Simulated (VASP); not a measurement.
# TiB3 (P6/mmm) in VASP: a series of runs

The runs below take TiB3 through single point, with PBE.

All numbers are computed with VASP 6.6.1; they aren't measurements. Logs are shortened: lines on timing, memory, paths and dates and some standing lists are left out, and cuts for length are marked.

## Step 1: The cell of the first run

The structure is hexagonal, space group P6/mmm (No. 191). The conventional cell has a = 3.734 Å, b = 3.734 Å, c = 4.336 Å, α = 90.00°, β = 90.00°, γ = 120.00°. Within 2.9 Å of Ti (site symmetry 6/mmm) lie 8 B at 2.16 to 2.17 Å. Within 2.9 Å of B (site symmetry 6/mmm) lie 2 Ti at 2.17 Å. Within 2.9 Å of B (site symmetry -6m2) lie 3 B at 2.16 Å and 3 Ti at 2.16 Å.

## Step 2: Single point, PBE

File INCAR:

```
SYSTEM = TiB3
PREC     = Accurate       ! precision mode
ENCUT    = 500            ! plane-wave cutoff, eV
EDIFF    = 1E-6           ! SCF threshold, eV
ISMEAR   = 0              ! smearing method
SIGMA    = 0.1            ! smearing width, eV
LREAL    = .FALSE.        ! projectors in reciprocal space
LASPH    = .TRUE.         ! aspherical terms in the spheres
NELM     = 120            ! most SCF steps
ALGO     = Normal         ! electronic algorithm
ISIF     = 2              ! what is computed and relaxed
LWAVE    = .FALSE.        ! write WAVECAR
LCHARG   = .FALSE.        ! write CHGCAR
GGA      = PE             ! functional
NBANDS   = 18             ! bands
GGA_COMPAT= .FALSE.
```

File KPOINTS:

```
regular mesh
0
G
  12 12 10
  0 0 0
```

File POSCAR:

```
TiB3
1.0
    3.7341798221      0.0000000000      0.0000000000
   -1.8670899111      3.2338945882      0.0000000000
    0.0000000000      0.0000000000      4.3358757550
Ti B
1 3
Direct
    0.0000000000      0.0000000000      0.0000000000
    0.0000000000      0.0000000000      0.5000000000
    0.3333333333      0.6666666667      0.0000000000
    0.6666666667      0.3333333333      0.0000000000
```

Potentials or basis: VASP PAW PBE potentials, release 64 (Ti_sv, B).

Started as:

```bash
cat potpaw_PBE.64/Ti_sv/POTCAR potpaw_PBE.64/B/POTCAR > POTCAR
mpirun -np 1 vasp_std > vasp.out
```

OUTCAR:

```text
SYSTEM = TiB3
   PREC = Accurate
   ENCUT = 500
   EDIFF = 1E-6
   ISMEAR = 0
   LREAL = .FALSE.
   LASPH = .TRUE.
   NELM = 120
   ISIF = 2
   GGA = PE

 ion  position               nearest neighbor table
   1  0.000  0.000  0.000-   3 2.16   4 2.16   3 2.16   4 2.16   4 2.16   3 2.16   2 2.17   2 2.17

   2  0.000  0.000  0.500-   1 2.17   1 2.17
   3  0.333  0.667  0.000-   4 2.16   4 2.16   1 2.16   1 2.16   1 2.16   4 2.16
   4  0.667  0.333  0.000-   3 2.16   3 2.16   1 2.16   1 2.16   1 2.16   3 2.16

  LATTYP: Found a hexagonal cell.
 ALAT       =     3.7341798221
 C/A-ratio  =     1.1611320187

  Lattice vectors:

 A1 = (   3.7341798221,   0.0000000000,   0.0000000000)
 A2 = (  -1.8670899111,   3.2338945882,   0.0000000000)
 A3 = (   0.0000000000,   0.0000000000,   4.3358757550)

Analysis of symmetry for initial positions (statically):
=====================================================================
 Subroutine PRICEL returns:
 Original cell was already a primitive cell.

 Routine SETGRP: Setting up the symmetry group for a
 hexagonal supercell.

 Subroutine GETGRP returns: Found 24 space group operations
 (whereof 24 operations were pure point group operations)
 out of a pool of 24 trial point group operations.

The static configuration has the point symmetry D_6h.

Analysis of symmetry for dynamics (positions and initial velocities):
=====================================================================
 Subroutine PRICEL returns:
 Original cell was already a primitive cell.

 Routine SETGRP: Setting up the symmetry group for a
 hexagonal supercell.

 Subroutine GETGRP returns: Found 24 space group operations
 (whereof 24 operations were pure point group operations)
 out of a pool of 24 trial point group operations.

The dynamic configuration has the point symmetry D_6h.

 Subroutine INISYM returns: Found 24 space group operations
 (whereof 24 operations are pure point group operations),
 and found     1 'primitive' translations

----------------------------------------------------------------------------------------

                                     Primitive cell

  volume of cell :      52.3598

  direct lattice vectors                    reciprocal lattice vectors
     3.734179822  0.000000000  0.000000000     0.267796423  0.154612337  0.000000000
    -1.867089911  3.233894588  0.000000000     0.000000000  0.309224674  0.000000000
     0.000000000  0.000000000  4.335875755     0.000000000  0.000000000  0.230633915

[... 89 lines left out ...]
   EDIFFG = 0.1E-04   stopping-criterion for IOM
   NSW    =      0    number of steps for IOM
   IBRION =     -1    ionic relax: 0-MD 1-quasi-New 2-CG
   NFREE  =      0    steps in history (QN), initial steepest desc. (CG)
   ISIF   =      2    stress and relaxation
   ISYM   =      2    0-nonsym 1-usesym 2-fastsym
   POTIM  = 0.5000    time-step for ionic-motion
   TEBEG  =    0.0;   TEEND  =   0.0 temperature during run
   PSTRESS=    0.0 pullay stress
   NELECT =      21.0000    total number of electrons
   NUPDOWN=      -1.0000    fix difference up-down
   EMIN   =  10.00;   EMAX   =-10.00  energy-range for DOS
   EFERMI =   0.00;   METHOD = LEGACY
   ISMEAR =     0;   SIGMA  =   0.10  broadening in eV -4-tet -1-fermi 0-gaus
   EFERMI_NEDOS =   21; number of points for ismear=-14 and -15
   IALGO  =     38    algorithm
   IMIX   =      4    mixing-type and parameters
     AMIX     =   0.40;   BMIX     =  1.00
     AMIX_MAG =   1.60;   BMIX_MAG =  1.00
  volume/ion in A,a.u.               =      13.09        88.34
  Fermi-wavevector in a.u.,A,eV,Ry     =   1.207300  2.281467 19.831497  1.457574
  Thomas-Fermi vector in A             =   2.342942
   LORBIT       =      0    0 simple, 1 ext, 2 COOP (PROOUT), +10 PAW based schemes
   GGA     = PE    functional components
   LHFCALC =     F    Hartree Fock is set to
   AEXX    =    0.0000 exact exchange contribution
   IVDW    =     0    specifies the selected vdW correction
   LEPSILON=     F    determine dielectric tensor
   LRPA    =     F    only Hartree local field effects (RPA)
 non-spin polarized calculation
 Gauss-broadening in eV      SIGMA  =   0.10
  energy-cutoff  :      500.00
  volume of cell :       52.36
 maximum number of plane-waves:      1350
 NGX is ok and might be reduce to    28

 number of electron      21.0000001 magnetization

 Free energy of the ion-electron system (eV)
  ---------------------------------------------------
  ext. energy  EPLUGINS =         0.00000000
  ---------------------------------------------------
  free energy    TOTEN  =       -21.94570132 eV

  energy without entropy =      -21.92476400  energy(sigma->0) =      -21.93523266

 E-fermi :   4.3191     XC(G=0): -10.1828

 val. band max:        4.3169408753   @ k =   0.2500   0.2500   0.3000
 cond. band min:       4.3211270035   @ k =   0.2500   0.2500   0.4000
 fundamental gap:      0.0041861282
 Fermi energy:         4.3191468675

 k-point     1 :       0.0000    0.0000    0.0000
  band No.  band energies     occupation
      1     -51.6884      2.00000
      2     -28.1908      2.00000
      3     -28.1908      2.00000
      4     -27.8127      2.00000
      5      -6.4632      2.00000
      6      -1.2604      2.00000
[... 481 lines left out ...]
      5      -4.9801      2.00000
      6      -1.9398      2.00000
[... 10 lines left out ...]
     17       8.6548      0.00000
     18       9.1411      0.00000

 [... further k-points ...]

------------------------ aborting loop because EDIFF is reached ----------------------------------------

  FORCE on cell =-STRESS in cart. coord.  units (eV):
  Direction    XX          YY          ZZ          XY          YZ          ZX
  --------------------------------------------------------------------------------------
  -------------------------------------------------------------------------------------
  Total       -0.0662765     -0.0662765     -0.0334736      0.0000000     -0.0000000     -0.0000000
  in kB       -2.0280214     -2.0280214     -1.0242704      0.0000000     -0.0000000     -0.0000000
  external PRESSURE =      -1.6934378 kB  Pullay stress =       0.0000000 kB

 VOLUME and BASIS-vectors are now :
 -----------------------------------------------------------------------------
  energy-cutoff  :      500.00
  volume of cell :       52.36
      direct lattice vectors                 reciprocal lattice vectors
     3.734179822  0.000000000  0.000000000     0.267796423  0.154612337  0.000000000
    -1.867089911  3.233894588  0.000000000     0.000000000  0.309224674  0.000000000
     0.000000000  0.000000000  4.335875755     0.000000000  0.000000000  0.230633915

 POSITION                                       TOTAL-FORCE (eV/Angst)
 -----------------------------------------------------------------------------------
      0.00000      0.00000      0.00000        -0.000000      0.000000      0.000000
      0.00000      0.00000      2.16794         0.000000      0.000000      0.000000
     -0.00000      2.15593      0.00000        -0.000000     -0.000000      0.000000
      1.86709      1.07796      0.00000         0.000000      0.000000     -0.000000
 -----------------------------------------------------------------------------------
    total drift:                               -0.000000      0.000000      0.000000

  FREE ENERGIE OF THE ION-ELECTRON SYSTEM (eV)
  ---------------------------------------------------
  free  energy   TOTEN  =       -21.9457013177 eV

  energy  without entropy=      -21.9247639993  energy(sigma->0) =      -21.93523266
```

Wall time 1.8 min (1 thread of Intel Xeon (Emerald Rapids), shared host); peak memory 0.23 GiB.

Results:

```
Free energy            : -21.9457 eV
Pressure               : -0.2 GPa
Band gap on the k mesh : zero (an odd number of electrons rules out a gap without spin polarisation)
```

Caveat: an odd number of electrons without spin polarisation forces a metal; a magnetic or distorted state may lie lower.

## Step 3: Single point, PBE

This run uses another cell than the first one, of 8.88 Å³/atom.

File INCAR:

```
PREC     = Accurate       # precision mode
ENCUT    = 500            # plane-wave cutoff, eV
EDIFF    = 1E-6           # SCF threshold, eV
ISMEAR   = 0              # smearing method
SIGMA    = 0.1            # smearing width, eV
LREAL    = F              # projectors in reciprocal space
LASPH    = T              # aspherical terms in the spheres
NELM     = 120            # most SCF steps
ALGO     = Normal         # electronic algorithm
ISIF     = 2              # what is computed and relaxed
LWAVE    = F              # write WAVECAR
LCHARG   = T              # write CHGCAR
GGA      = PE             # functional
LELF     = T              # ELF
LVHAR    = T            
NBANDS   = 18             # bands
GGA_COMPAT= F
```

File KPOINTS:

```
regular mesh
0
Gamma
  6 6 6
```

File POSCAR:

```
TiB3
1.0
    3.3877737704      0.0000000000      0.0000000000
   -1.6938868852      2.9338981475      0.0000000000
    0.0000000000      0.0000000000      3.5754436618
Ti B
1 3
Direct
    0.0000000000      0.0000000000      0.0000000000
    0.0000000000      0.0000000000      0.5000000000
    0.3333333333      0.6666666667      0.0000000000
    0.6666666667      0.3333333333      0.0000000000
```

Potentials or basis: VASP PAW PBE potentials, release 64 (Ti_sv, B).

Started as:

```bash
cat potpaw_PBE.64/Ti_sv/POTCAR potpaw_PBE.64/B/POTCAR > POTCAR
mpirun -np 1 vasp_std > vasp.out
```

Run time: 22 s. Hardware: 1 thread of Intel Xeon 8481C, shared host; peak memory 0.16 GiB.

The run converged. Its results:

```yaml
Free_energy: -19.1010 eV
Pressure: 71.3 GPa
Band_gap_on_the_k_mesh: zero (an odd number of electrons rules out a gap without spin polarisation)
```

Stress tensor (GPa, compression positive):
```
65.59  0.00  0.00
 0.00 65.59  0.00
 0.00  0.00 82.80
```

Levels at points of the mesh, in eV from the Fermi level:
```tsv
k point	band 9	band 10	band 11	band 12	band 13	band 14
(0.00, 0.00, 0.00)	-2.74	2.02	2.02	2.09	2.09	2.89
(0.50, 0.00, 0.00)	-2.92	-0.42	0.21	1.41	1.48	1.50
(0.00, 0.00, 0.50)	-2.63	-0.95	-0.95	2.99	3.60	5.27
(0.50, 0.00, 0.50)	-2.57	-2.45	-1.80	-0.18	0.27	2.13
```

Caveat: the stress differs along the axes, from 66 to 83 GPa; an odd number of electrons without spin polarisation forces a metal; a magnetic or distorted state may lie lower.

The gap in the log of VASP goes by the Fermi energy; the results here count the filled bands.